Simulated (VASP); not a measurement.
The system is TiB2N3.

```
CELL_PARAMETERS angstrom
2.16164 1.24803 3.51263
-2.16164 1.24803 3.51263
0.00000 -2.49605 3.51263
ATOMIC_POSITIONS crystal
Ti 0.00000 0.00000 0.00000
B 0.61708 0.61708 0.61708
B 0.38292 0.38292 0.38292
N 0.50000 0.00000 0.00000
N 0.00000 0.50000 0.00000
N 0.00000 0.00000 0.50000
```

The cell was generated, and may not be a known phase.

| Item | Value |
| --- | --- |
| Program | VASP 6.6.1 |
| Task | relaxation of cell and atoms |
| Functional | PBE |
| Potentials or basis | VASP PAW PBE potentials, release 64 (Ti_sv, B, N) |
| Cutoff | 600 eV |
| k mesh | 6 × 6 × 6 |
| Occupations | gaussian, width 0.1 eV |
| Spin | collinear spin |
| Starting moments | [1.0, 0.0, 0.0, 0.0, 0.0, 0.0] μB |

At the start: pressure -11.3 GPa; volume 9.48 Å³/atom.

Where does the relaxation end?

Over 28 steps the energy falls by 948.3 meV/atom and the volume is 9.44 Å³/atom (-0.3 %); space group R-3m (No. 166, to 0.1 Å) before and after; moment 0.00 μB per cell.

The path:
```csv
step,energy change (eV),largest force (eV/Å),pressure (GPa),volume (Å³)
1,0.0000,0.4290,-11.34,56.86
2,-0.4137,0.7814,5.70,51.47
3,-0.4224,0.8147,8.89,50.75
4,-0.7852,1.1770,14.93,50.35
5,-1.0390,4.2235,49.57,48.09
6,-1.1214,1.3193,23.53,49.72
7,-1.3725,0.0908,33.56,48.99
8,-1.3422,1.4999,40.47,48.56
9,-1.3770,0.8185,37.77,48.73
10,-1.4869,1.5814,37.06,49.16
11,-1.5775,4.1199,36.67,50.23
12,-1.8359,3.8960,30.71,51.33
13,-2.4258,3.4446,15.35,54.71
14,-2.9290,2.6485,-7.39,61.78
15,-3.1053,2.2864,-8.17,61.80
16,-3.6393,1.7773,-10.77,61.80
17,-4.7630,1.5181,-13.91,61.58
18,-4.9464,2.6824,-8.05,60.22
19,-5.3633,0.9019,-14.23,61.19
20,-5.4754,0.3782,-12.84,60.78
21,-5.4870,0.1858,-13.62,60.95
22,-5.6519,0.4867,3.08,55.96
23,-5.6686,0.3053,-1.18,57.03
24,-5.6860,0.0195,-0.29,56.70
25,-5.6872,0.0802,0.05,56.57
26,-5.6878,0.0693,0.01,56.58
27,-5.6889,0.0424,-0.09,56.61
28,-5.6897,0.0127,-0.21,56.66
```

Final structure:
```
Ti B N
1.0
     2.73152    1.57705    2.19227
    -2.73152    1.57705    2.19227
     0.00000   -3.15409    2.19227
Ti B N
1 2 3
Direct
  0.00000 0.00000 0.00000
  0.66033 0.66033 0.66033
  0.33967 0.33967 0.33967
  0.50000 0.00000 0.00000
  0.00000 0.50000 0.00000
  0.00000 0.00000 0.50000
```

The PBE cell relaxation behind this (6 atoms in its input) needed 66 min of wall time on one MPI rank of Intel Xeon 8259CL. Command: `mpirun -np 1 vasp_std > vasp.out`. The host was shared, so the time is rough.
